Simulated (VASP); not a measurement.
# Mg2TiCrC6N6: single point with PBE

Mg2TiCrC6N6:

```
Mg Ti Cr C N
1.0
     0.00000    5.13800    5.13800
     5.13800    0.00000    5.13800
     5.13800    5.13800    0.00000
Mg Ti Cr C N
2 1 1 6 6
Direct
  0.25000 0.25000 0.25000
  0.75000 0.75000 0.75000
  0.00000 0.00000 0.00000
  0.50000 0.50000 0.50000
  0.81141 0.18859 0.18859
  0.18859 0.81141 0.18859
  0.18859 0.18859 0.81141
  0.18859 0.81141 0.81141
  0.81141 0.18859 0.81141
  0.81141 0.81141 0.18859
  0.69755 0.30245 0.30245
  0.30245 0.69755 0.30245
  0.30245 0.30245 0.69755
  0.30245 0.69755 0.69755
  0.69755 0.30245 0.69755
  0.69755 0.69755 0.30245
```

```json
{"Program": "VASP 6.6.1", "Task": "single point", "Functional": "PBE", "Potentials or basis": "VASP PAW PBE potentials, release 64 (Mg, Ti_sv, Cr_pv, C, N)", "Cutoff": "520 eV", "k mesh": "4 × 4 × 4", "Occupations": "gaussian, width 0.1 eV", "Spin": "collinear spin, ferromagnetic start", "Starting moments": "[0.0, 0.0, 1.0, 3.0, 0.0, 0.0, 0.0, 0.0, 0.0, 0.0, 0.0, 0.0, 0.0, 0.0, 0.0, 0.0] μB", "Dipole correction": "no", "Further INCAR settings": "LREAL = Auto; ALGO = Normal; EDIFF = 1e-07; NBANDS = 59"}
```

The pressure is 8.3 GPa and the largest force is 3.194 eV/Å. The net moment is -1.61 μB per cell. The site moments are Mg -0.17; Ti -0.07; Cr +0.00; C -0.01; N -0.01 μB. The valence electrons inside the program's atomic spheres are Mg 0.29; Ti 10.92; Cr 10.71; C 2.65; N 3.89.

Forces on the atoms (eV/Å):
```
Mg   0.000  0.000  0.000
Mg   0.000  0.000  0.000
Ti   0.000  0.000  0.000
Cr   0.000  0.000  0.000
C    1.486  0.000  0.000
C    0.000  1.486  0.000
C    0.000  0.000  1.486
C   -1.486  0.000  0.000
C    0.000 -1.486  0.000
C    0.000  0.000 -1.486
N    3.194  0.000  0.000
N    0.000  3.194  0.000
N    0.000  0.000  3.194
N   -3.194  0.000  0.000
N    0.000 -3.194  0.000
N    0.000  0.000 -3.194
```

Levels at points of the mesh, in eV from the Fermi level:
Spin up:
| k point | band 36 | band 37 | band 38 | band 39 | band 40 | band 41 | band 42 | band 43 | band 44 | band 45 |
| --- | --- | --- | --- | --- | --- | --- | --- | --- | --- | --- |
| (0.00, 0.00, 0.00) | -3.83 | -3.83 | -1.25 | -1.25 | -1.25 | -0.65 | -0.03 | 1.10 | 1.10 | 1.10 |
| (0.50, 0.00, 0.00) | -3.45 | -3.45 | -0.30 | -0.16 | -0.16 | -0.05 | 0.12 | 0.14 | 0.14 | 0.24 |
| (0.50, 0.50, 0.00) | -3.35 | -3.10 | -1.25 | 0.03 | 0.03 | 0.17 | 0.32 | 0.44 | 0.44 | 1.14 |
Spin down:
```tsv
k point	band 38	band 39	band 40	band 41	band 42	band 43	band 44	band 45	band 46	band 47
(0.00, 0.00, 0.00)	-1.46	-1.28	-1.28	-1.28	-0.94	1.05	1.05	1.05	2.49	2.49
(0.50, 0.00, 0.00)	-0.85	-0.78	-0.17	-0.17	-0.06	-0.05	0.08	0.08	2.55	2.55
(0.50, 0.50, 0.00)	-1.29	-0.66	-0.53	0.03	0.03	0.38	0.38	1.10	2.15	2.49
```

It took 8.8 min on 1 thread of Intel(R) Xeon(R) 6975P-C (Granite Rapids), on a shared host, peak memory 0.61 GiB.

Caveat: the cell stands under pressure; a cell with one magnetic atom can't hold antiferromagnetic order, which such compounds often take; forces of over 1 eV/Å act on the atoms, so gaps and moduli don't describe the material at rest. With open d or f shells a metallic result of PBE can be an artefact of self-interaction; +U or a hybrid may open a gap.
